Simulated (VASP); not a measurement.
Wanted: the native input for a VASP 6.6.1 run.

* Task: single point
* Functional: PBE
* Potentials or basis: VASP PAW PBE potentials, release 64 (Hf_pv, H)
* Cutoff: 500 eV
* k mesh: 5 × 3 × 3
* Occupations: gaussian, width 0.2 eV
* Spin: no spin polarisation
* Dipole correction: no
* Further INCAR settings: ALGO = Normal; EDIFF = 1e-06; NBANDS = 30

The structure of Hf4H3 lies in POSCAR:

```
Hf4H3
1.0
    3.2467388940      0.0000000000      0.0000000000
    0.0000000000      5.7938150866      0.0000000000
    0.0000000000      0.0000000000      5.8243442996
Hf H
4 3
Direct
    0.5000000000      0.2467115692      0.2465979852
    0.5000000000      0.7532884308      0.7534020148
    0.5000000000      0.7532884308      0.2465979852
    0.5000000000      0.2467115692      0.7534020148
    0.7488884982      0.0000000000      0.0000000000
    0.2511115018      0.0000000000      0.0000000000
    0.5000000000      0.5000000000      0.5000000000
```

The cell was generated, and may not be a known phase.

The input as run:

INCAR

```
SYSTEM = Hf4H3
PREC = Accurate ; ENCUT = 500
EDIFF = 1E-6 ; ISMEAR = 0
SIGMA = 0.2 ; LREAL = .False.
LASPH = .True. ; NELM = 120
ALGO = Normal ; ISIF = 2
LWAVE = .False. ; LCHARG = .False.
GGA = PE ; NBANDS = 30
GGA_COMPAT = .False.
```

KPOINTS

```
regular mesh
0
Gamma
  5 3 3
  0 0 0
```

Potentials or basis: VASP PAW PBE potentials, release 64 (Hf_pv, H).

The run is started by

```sh
$ cat potpaw_PBE.64/Hf_pv/POTCAR potpaw_PBE.64/H/POTCAR > POTCAR
$ mpirun -np 1 vasp_std > vasp.out
```

Results of the run:

* Pressure: -0.4 GPa
* Largest force: 0.070 eV/Å
* Band gap on the k mesh: zero (an odd number of electrons rules out a gap without spin polarisation)

Caveat: the k points lie up to 0.39 Å⁻¹ apart, too coarse for converged energies and pressures of a metal; spin-orbit coupling is left out, which moves the levels of the heavy elements; an odd number of electrons without spin polarisation forces a metal; a magnetic or distorted state may lie lower.

Run time: 57 s on 1 thread of Intel Xeon 8481C, with other jobs on the host, peak memory 0.2 GiB.
